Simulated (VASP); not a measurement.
A run of VASP 6.6.1 is set up as follows.

Contents of INCAR:

```
SYSTEM = Li2B3
PREC = Accurate ; ENCUT = 750
EDIFF = 1E-6 ; ISMEAR = 0
SIGMA = 0.2 ; LREAL = .False.
LASPH = .True. ; NELM = 120
ALGO = Normal ; ISIF = 2
LWAVE = .False. ; LCHARG = .False.
GGA = PE ; NBANDS = 16
GGA_COMPAT = .False.
```

File KPOINTS:

```
regular mesh
0
Gamma
  5 5 4
  0 0 0
```

The input POSCAR:

```
Li2B3
1.0
    3.6817782442      0.0000000000      0.0000000000
   -1.8408891221      3.1885134906      0.0000000000
    0.0000000000      0.0000000000      4.4710329760
Li B
2 3
Direct
    0.0000000000      0.0000000000      0.5000000000
    0.0000000000      0.0000000000      0.0000000000
    0.5000000000      0.0000000000      0.0000000000
    0.0000000000      0.5000000000      0.0000000000
    0.5000000000      0.5000000000      0.0000000000
```

Potentials or basis: VASP PAW PBE potentials, release 64 (Li_sv, B).

Launch:

```bash
$ cat potpaw_PBE.64/Li_sv/POTCAR potpaw_PBE.64/B/POTCAR > POTCAR
$ mpirun -np 1 vasp_std > vasp.out
```

(1) Predict the band gap on the k mesh.

(2) Predict the pressure.

## Answers

(1) zero (an odd number of electrons rules out a gap without spin polarisation).

(2) 0.4 GPa.

Caveat: the k points lie up to 0.39 Å⁻¹ apart, too coarse for converged energies and pressures of a metal; an odd number of electrons without spin polarisation forces a metal; a magnetic or distorted state may lie lower.

The PBE single point behind this (5 atoms in its input) took 23 s of wall time on one MPI rank of AMD EPYC 7R13. The host was shared with other jobs, which can slow a run.
